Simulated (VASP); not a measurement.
# MoSeS in VASP: single point with LDA

Aim: the single point of MoSeS with LDA.

Everything below comes from runs of VASP 6.6.1. Logs are shortened: lines on timing, memory, paths and dates and some standing lists are left out, and cuts for length are marked.

### 1 The cell of the first run

The cell holds a slab with vacuum, 3 atoms: a = 3.227 Å, b = 3.227 Å, c = 24.320 Å, α = 90.00°, β = 90.00°, γ = 120.00°.

### 2 Single point, LDA

Contents of INCAR:

```
ALGO = Normal ; DIPOL = 0.5 0.5 0.619
EDIFF = 1E-6 ; ENCUT = 400
GGA_COMPAT = F ; IDIPOL = 3
ISIF = 2 ; ISMEAR = 0
LASPH = T ; LCHARG = T
LDIPOL = T ; LELF = T
LREAL = F ; LVACPOTAV = T
LVHAR = T ; LWAVE = F
NBANDS = 20 ; NELM = 120
NELMDL = -8 ; PREC = Accurate
SIGMA = 0.04
```

Contents of KPOINTS:

```
k-points
0
Gamma
  12 12 1
```

Contents of POSCAR:

```
MoSeS
1.0
    3.2274945562      0.0000000000      0.0000000000
   -1.6137472781      2.7950922762      0.0000000000
    0.0000000000      0.0000000000     24.3200000000
S Mo Se
1 1 1
Direct
    0.0000000000      0.0000000000      0.5545429146
    0.3333333333      0.6666666667      0.6161757267
    0.0000000000      0.0000000000      0.6850834407
```

Potentials or basis: VASP PAW LDA potentials, release 64 (S, Mo_sv, Se).

Launch:

```bash
cat potpaw_LDA.64/S/POTCAR potpaw_LDA.64/Mo_sv/POTCAR potpaw_LDA.64/Se/POTCAR > POTCAR
mpirun -np 1 vasp_std > vasp.out
```

OUTCAR:

```text
EDIFF = 1E-6
   ENCUT = 400
   ISIF = 2
   ISMEAR = 0
   LASPH = T
   LREAL = F
   NELM = 120
   NELMDL = -8
   PREC = Accurate

 ion  position               nearest neighbor table
   1  0.000  0.000  0.555-   2 2.39   2 2.39   2 2.39
   2  0.333  0.667  0.616-   1 2.39   1 2.39   1 2.39   3 2.51   3 2.51   3 2.51
   3  0.000  0.000  0.685-   2 2.51   2 2.51   2 2.51

  LATTYP: Found a hexagonal cell.
 ALAT       =     3.2274945562
 C/A-ratio  =     7.5352567066

  Lattice vectors:

 A1 = (   3.2274945562,   0.0000000000,   0.0000000000)
 A2 = (  -1.6137472781,   2.7950922762,   0.0000000000)
 A3 = (   0.0000000000,   0.0000000000,  24.3200000000)

Analysis of symmetry for initial positions (statically):
=====================================================================
 Subroutine PRICEL returns:
 Original cell was already a primitive cell.

 Routine SETGRP: Setting up the symmetry group for a
 hexagonal supercell.

 Subroutine GETGRP returns: Found  6 space group operations
 (whereof  6 operations were pure point group operations)
 out of a pool of 24 trial point group operations.

The static configuration has the point symmetry C_3v.

Analysis of symmetry for dynamics (positions and initial velocities):
=====================================================================
 Subroutine PRICEL returns:
 Original cell was already a primitive cell.

 Routine SETGRP: Setting up the symmetry group for a
 hexagonal supercell.

 Subroutine GETGRP returns: Found  6 space group operations
 (whereof  6 operations were pure point group operations)
 out of a pool of 24 trial point group operations.

The dynamic configuration has the point symmetry C_3v.

 Subroutine INISYM returns: Found  6 space group operations
 (whereof  6 operations are pure point group operations),
 and found     1 'primitive' translations

----------------------------------------------------------------------------------------

                                     Primitive cell

  volume of cell :     219.3942

  direct lattice vectors                    reciprocal lattice vectors
     3.227494556  0.000000000  0.000000000     0.309837858  0.178884971  0.000000000
    -1.613747278  2.795092276  0.000000000     0.000000000  0.357769941  0.000000000
[... 81 lines left out ...]
   EDIFF  = 0.1E-05   stopping-criterion for ELM
   LREAL  =      F    real-space projection
   EDIFFG = 0.1E-04   stopping-criterion for IOM
   NSW    =      0    number of steps for IOM
   IBRION =     -1    ionic relax: 0-MD 1-quasi-New 2-CG
   NFREE  =      0    steps in history (QN), initial steepest desc. (CG)
   ISIF   =      2    stress and relaxation
   ISYM   =      2    0-nonsym 1-usesym 2-fastsym
   POTIM  = 0.5000    time-step for ionic-motion
   TEBEG  =    0.0;   TEEND  =   0.0 temperature during run
   PSTRESS=    0.0 pullay stress
   NELECT =      26.0000    total number of electrons
   NUPDOWN=      -1.0000    fix difference up-down
   EMIN   =  10.00;   EMAX   =-10.00  energy-range for DOS
   EFERMI =   0.00;   METHOD = LEGACY
   ISMEAR =     0;   SIGMA  =   0.04  broadening in eV -4-tet -1-fermi 0-gaus
   EFERMI_NEDOS =   21; number of points for ismear=-14 and -15
   IALGO  =     38    algorithm
   IMIX   =      4    mixing-type and parameters
     AMIX     =   0.40;   BMIX     =  1.00
     AMIX_MAG =   1.60;   BMIX_MAG =  1.00
  volume/ion in A,a.u.               =      73.13       493.52
  Fermi-wavevector in a.u.,A,eV,Ry     =   0.804126  1.519578  8.797784  0.646619
  Thomas-Fermi vector in A             =   1.912124
   LORBIT       =      0    0 simple, 1 ext, 2 COOP (PROOUT), +10 PAW based schemes
   GGA     = CA    functional components
   LHFCALC =     F    Hartree Fock is set to
   AEXX    =    0.0000 exact exchange contribution
   IVDW    =     0    specifies the selected vdW correction
   LEPSILON=     F    determine dielectric tensor
   LRPA    =     F    only Hartree local field effects (RPA)
 non-spin polarized calculation
 Gauss-broadening in eV      SIGMA  =   0.04
  energy-cutoff  :      400.00
  volume of cell :      219.39
 maximum number of plane-waves:      4009
 NGX is ok and might be reduce to    24
   NGX = 11   NGY = 11   NGZ = 79

 dipolmoment           0.000000      0.000000      0.000012 electrons x Angstroem

 number of electron      25.9999999 magnetization

 dipolmoment           0.000000      0.000000     -0.034500 electrons x Angstroem

 Free energy of the ion-electron system (eV)
  ---------------------------------------------------
  ext. energy  EPLUGINS =         0.00000000
  ---------------------------------------------------
  free energy    TOTEN  =       -23.39592741 eV

  energy without entropy =      -23.39592741  energy(sigma->0) =      -23.39592741

 E-fermi :  -2.3668     XC(G=0):  -3.2857

 val. band max:       -2.6857254356   @ k =   0.0000   0.0000   0.0000
 cond. band min:      -1.1864138924   @ k =   0.3333   0.3333   0.0000
 fundamental gap:      1.4993115432
 Fermi energy:        -2.3667814705

 k-point     1 :       0.0000    0.0000    0.0000
  band No.  band energies     occupation
      1     -63.1603      2.00000
      2     -37.5305      2.00000
      3     -37.3142      2.00000
      4     -37.3142      2.00000
      5     -17.0536      2.00000
      6     -15.6168      2.00000
[... 426 lines left out ...]
     19       4.4600      0.00000
     20       6.6171      0.00000

------------------------ aborting loop because EDIFF is reached ----------------------------------------

  FORCE on cell =-STRESS in cart. coord.  units (eV):
  Direction    XX          YY          ZZ          XY          YZ          ZX
  --------------------------------------------------------------------------------------
  -------------------------------------------------------------------------------------
  Total       -1.2181648     -1.2181648      0.0940119     -0.0000000      0.0000000      0.0000000
  in kB       -8.8959306     -8.8959306      0.6865435     -0.0000000      0.0000000      0.0000000
  external PRESSURE =      -5.7017726 kB  Pullay stress =       0.0000000 kB

 VOLUME and BASIS-vectors are now :
 -----------------------------------------------------------------------------
  energy-cutoff  :      400.00
  volume of cell :      219.39
      direct lattice vectors                 reciprocal lattice vectors
     3.227494556  0.000000000  0.000000000     0.309837858  0.178884971  0.000000000
    -1.613747278  2.795092276  0.000000000     0.000000000  0.357769941  0.000000000
     0.000000000  0.000000000 24.320000000     0.000000000  0.000000000  0.041118421

 POSITION                                       TOTAL-FORCE (eV/Angst)
 -----------------------------------------------------------------------------------
      0.00000      0.00000     13.48648         0.000000     -0.000000     -0.080523
     -0.00000      1.86339     14.98539        -0.000000      0.000000      0.039762
      0.00000      0.00000     16.66123        -0.000000      0.000000      0.040761
 -----------------------------------------------------------------------------------
    total drift:                                0.000000     -0.000000     -0.000648

  FREE ENERGIE OF THE ION-ELECTRON SYSTEM (eV)
  ---------------------------------------------------
  free  energy   TOTEN  =       -23.3959274150 eV

  energy  without entropy=      -23.3959274150  energy(sigma->0) =      -23.39592741

 vacuum level on the upper side and lower side of the slab         2.835         3.527
```

OSZICAR:

```text
N       E                     dE             d eps       ncg     rms          rms(c)
DAV:   1     0.127169284004E+03    0.12717E+03   -0.12029E+04  1064   0.816E+02
DAV:   2    -0.149811479117E+02   -0.14215E+03   -0.13996E+03  1048   0.205E+02
DAV:   3    -0.245374098294E+02   -0.95563E+01   -0.94848E+01   964   0.477E+01
DAV:   4    -0.246916167876E+02   -0.15421E+00   -0.15400E+00   960   0.661E+00
[... 17 lines left out ...]
DAV:  22    -0.233959088649E+02   -0.28886E-04   -0.74975E-07   736   0.352E-03    0.962E-04
DAV:  23    -0.233959213592E+02   -0.12494E-04   -0.34225E-07   756   0.163E-03    0.949E-04
DAV:  24    -0.233959244251E+02   -0.30660E-05   -0.43803E-08   620   0.733E-04    0.506E-04
DAV:  25    -0.233959269878E+02   -0.25626E-05   -0.75112E-08   604   0.703E-04    0.182E-04
DAV:  26    -0.233959274150E+02   -0.42720E-06   -0.73186E-09   524   0.285E-04
   1 F= -.23395927E+02 E0= -.23395927E+02  d E =-.383200E-31
```

stdout:

```text
POSCAR found type information on POSCAR S MoSe
 POSCAR found :  3 types and       3 ions
 scaLAPACK will be used
 LDA part: xc-table for (Slater(with rela. corr.)+CA(PZ))
 , standard interpolation
 POSCAR, INCAR and KPOINTS ok, starting setup
 FFT: planning ... GRIDC
 FFT: planning ... GRID_SOFT
 FFT: planning ... GRID
 WAVECAR not read
 entering main loop
 -----------------------------------------------------------------------------
|                                                                             |
|           W    W    AA    RRRRR   N    N  II  N    N   GGGG   !!!           |
|           W    W   A  A   R    R  NN   N  II  NN   N  G    G  !!!           |
|           W    W  A    A  R    R  N N  N  II  N N  N  G       !!!           |
|           W WW W  AAAAAA  RRRRR   N  N N  II  N  N N  G  GGG   !            |
|           WW  WW  A    A  R   R   N   NN  II  N   NN  G    G                |
|           W    W  A    A  R    R  N    N  II  N    N   GGGG   !!!           |
|                                                                             |
|     Did not find any points to average over, which means that no vacuum     |
|     field-free region was found. Please increase the size of  your cell     |
|     in the dimension of the dipole correction to obtain accurate            |
|     workfunction values.                                                    |
|                                                                             |
 -----------------------------------------------------------------------------
```

Run time: 1.8 min. Hardware: 1 thread of Intel Xeon 8481C, shared host; peak memory 0.26 GiB.

What came out:

```
Free energy            : -23.3959 eV
Largest force          : 0.081 eV/Å
Band gap on the k mesh : 1.50 eV (least direct gap 1.59 eV)
```

Forces on the atoms (eV/Å):
```
S    0.000  0.000 -0.081
Mo   0.000  0.000  0.040
Se   0.000  0.000  0.041
```
